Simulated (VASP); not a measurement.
## Si: relaxation of cell and atoms with PBE

Crystal: Si.

```
CELL_PARAMETERS angstrom
0.00000 2.72185 2.72185
2.72185 0.00000 2.72185
2.72185 2.72185 0.00000
ATOMIC_POSITIONS crystal
Si 0.75000 0.75000 0.75000
Si 0.50000 0.50000 0.50000
```

```
Program                : VASP 6.6.1
Task                   : relaxation of cell and atoms
Functional             : PBE
Potentials or basis    : VASP PAW PBE potentials, release 64 (Si)
Cutoff                 : 600 eV
k mesh                 : 8 × 8 × 8
Occupations            : gaussian, width 0.02 eV
Spin                   : no spin polarisation
Dipole correction      : no
Further INCAR settings : ALGO = Normal; EDIFF = 1e-06; ISYM = 0; IBRION = 2; EDIFFG = -0.05; NSW = 100; ISIF = 3
```

```yaml
Relaxed_volume: 20.44 Å³/atom
Relaxed_cell: a = 3.867 Å, b = 3.867 Å, c = 3.867 Å, α = 60.00°, β = 60.00°, γ = 60.00°
Space_group_after_relaxing_to_0.1_Å: Fd-3m (No. 227)
Energy_gained_by_relaxing: 1.1 meV/atom
Ionic_steps: 3
Pressure_after_relaxing: 0.0 GPa
Band_gap_on_the_k_mesh: 0.65 eV (least direct gap 2.56 eV)
```

The path:
```
step  energy change (eV)  largest force (eV/Å)  pressure (GPa)  volume (Å³)
   1              0.0000                0.0000            1.27        40.33
   2             -0.0012                0.0000           -0.81        41.27
   3             -0.0022                0.0000            0.01        40.89
```

Final structure:
```
CELL_PARAMETERS angstrom
0.00000 2.73434 2.73434
2.73434 0.00000 2.73434
2.73434 2.73434 0.00000
ATOMIC_POSITIONS crystal
Si 0.75000 0.75000 0.75000
Si 0.50000 0.50000 0.50000
```

Levels at points of the mesh, in eV from the valence-band top:
| k point | band 2 | band 3 | band 4 | band 5 | band 6 | band 7 |
| --- | --- | --- | --- | --- | --- | --- |
| (0.00, 0.00, 0.00) | 0.00 | 0.00 | 0.00 | 2.56 | 2.56 | 2.56 |
| (0.50, 0.00, 0.00) | -6.87 | -1.18 | -1.18 | 1.47 | 3.35 | 3.35 |
| (0.00, 0.50, 0.00) | -6.87 | -1.18 | -1.18 | 1.47 | 3.35 | 3.35 |
| (0.00, 0.00, 0.50) | -6.87 | -1.18 | -1.18 | 1.47 | 3.35 | 3.35 |
| (0.50, 0.50, 0.50) | -6.87 | -1.18 | -1.18 | 1.47 | 3.35 | 3.35 |
| (0.50, 0.50, 0.00) | -7.75 | -2.79 | -2.79 | 0.75 | 0.75 | 9.94 |
| (0.00, 0.50, 0.50) | -7.75 | -2.79 | -2.79 | 0.75 | 0.75 | 9.94 |
| (0.50, 0.00, 0.50) | -7.75 | -2.79 | -2.79 | 0.75 | 0.75 | 9.94 |

Run time: 4.5 min on 1 thread of Oxide Virtual Turin-like Processor (shared host), peak memory 0.19 GiB.

A k mesh can miss the band edges.
